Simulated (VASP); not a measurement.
Wanted: the native input for a VASP 6.6.1 run.

| Quantity | Value |
| --- | --- |
| Task | single point |
| Functional | PBE-based screened hybrid with 30 % exact exchange |
| Potentials or basis | VASP PAW PBE potentials, release 64 (Na_pv, Te, Tl_d) |
| Cutoff | 400 eV |
| k mesh | 4 × 4 × 2 |
| Occupations | fermi-dirac, width 0.02 eV |
| Spin | no spin polarisation |
| Dipole correction | no |
| Grid for exact exchange (PRECFOCK) | Normal |
| Share of exact exchange | 0.3 |
| Further INCAR settings | ALGO = Normal; EDIFF = 1e-06; NBANDS = 24 |
| Screening parameter | 0.3 1/Å |

The system is NaTlTe2.

```
Na Te Tl
1.0
     4.63459    0.00000    0.00000
     0.00000    4.63459    0.00000
     0.00000    0.00000    7.42294
Na Te Tl
1 2 1
Cartesian
  0.0000 0.0000 0.0000
  0.0000 2.3173 1.9936
  2.3173 0.0000 5.4294
  2.3173 2.3173 3.7115
```

One way to write it, as run:

POSCAR

```
NaTlTe2
1.0
    4.6345929514      0.0000000000      0.0000000000
    0.0000000000      4.6345929514      0.0000000000
    0.0000000000      0.0000000000      7.4229362525
Na Te Tl
1 2 1
Direct
    0.0000000000      0.0000000000      0.0000000000
    0.0000000000      0.5000000000      0.2685705902
    0.5000000000      0.0000000000      0.7314294098
    0.5000000000      0.5000000000      0.5000000000
```

INCAR.step1

```
SYSTEM = NaTlTe2
ALGO = Normal
EDIFF = 1E-5
ENCUT = 400
GGA = PE
GGA_COMPAT = .FALSE.
ISIF = 2
ISMEAR = -1
LASPH = .TRUE.
LREAL = .FALSE.
LWAVE = .TRUE.
NBANDS = 24
NELM = 120
PREC = Accurate
SIGMA = 0.02
```

INCAR.step2

```
SYSTEM = NaTlTe2
AEXX = 0.3
ALGO = Normal
EDIFF = 1E-6
ENCUT = 400
GGA = PE
GGA_COMPAT = .FALSE.
HFSCREEN = 0.3
ISIF = 2
ISMEAR = -1
ISTART = 1
LASPH = .TRUE.
LCHARG = .TRUE.
LELF = .TRUE.
LHFCALC = .TRUE.
LREAL = .FALSE.
LVHAR = .TRUE.
LWAVE = .FALSE.
NBANDS = 24
NELM = 120
PREC = Accurate
PRECFOCK = Normal
SIGMA = 0.02
```

KPOINTS

```
k-points
0
G
  4 4 2
  0 0 0
```

Potentials or basis: VASP PAW PBE potentials, release 64 (Na_pv, Te, Tl_d).

Command:

```sh
$ cat potpaw_PBE.64/Na_pv/POTCAR potpaw_PBE.64/Te/POTCAR potpaw_PBE.64/Tl_d/POTCAR > POTCAR
$ cp INCAR.step1 INCAR
$ mpirun -np 1 vasp_std > vasp.out
$ cp INCAR.step2 INCAR
$ mpirun -np 1 vasp_std > vasp.out
```

It gave:

```yaml
Pressure: -0.3 GPa
Largest_force: 0.160 eV/Å
Band_gap_on_the_k_mesh: 0.61 eV
```

Caveat: the k points lie up to 0.42 Å⁻¹ apart; the PAW data sets were made with another functional, which shifts forces and pressure a little; spin-orbit coupling is left out, which moves the levels of the heavy elements.

Wall time 27 min on 1 thread of AMD EPYC 7R13 Processor (Zen 3), with other jobs on the host, peak memory 0.32 GiB.
